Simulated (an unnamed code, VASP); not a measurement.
## One calculation of Hf2AlN3, two programs

```
Hf Al N
1.0
     3.36426    0.00000    0.00000
    -1.68213    2.91354    0.00000
     0.00000    0.00000    8.29995
Hf Al N
2 1 3
Direct
  0.00000 0.00000 0.98821
  0.33333 0.66667 0.33772
  0.66667 0.33333 0.67325
  0.00000 0.00000 0.72816
  0.66667 0.33333 0.43887
  0.33333 0.66667 0.08379
```

Alike in both runs: functional PBE; k mesh 12 × 12 × 6; occupations gaussian, width 0.1 eV; no spin polarisation.

The unnamed code relaxed the structure, and its values are those at the end. VASP's run is a single point on that final structure, the one shown.

|  | VASP | unnamed code |
| --- | --- | --- |
| version | VASP 6.6.1 | unnamed code |
| potentials or method | VASP PAW PBE potentials, release 64 (Hf_pv, Al, N) | scalar-relativistic, plane waves, PAW |
| plane-wave cutoff (eV) | 520 | 420 |
| valence electrons in the cell | 38 | 70 |

```csv
,VASP,unnamed code,unnamed code less VASP
gap on the k mesh at the Fermi level (eV),none,none,-
pressure (GPa),-0.8,0.0,+0.81
rms of the force components (eV/Å),0.018,0.002,-0.0157
```

A gap of «none» marks a metal or a gap that the smearing closes. VASP's potentials hold 38 valence electrons a cell and the unnamed code's 70, so a difference there can come from the potentials and not from the codes.

Neither program's run includes spin-orbit coupling.

Run times:

- unnamed code: 5.4 min of wall time on 1 thread of an AMD EPYC (Zen 3), started by `dft run input.yaml --threads 1 --pin off --max-ram 2560MiB --backend cpu --events-out ev --progress --plain --runs-dir out`.

Each time is that of a single run on a host shared with other jobs, which can slow it. The unnamed code's time covers its whole relaxation, of 5 steps. The unnamed code was a development build.
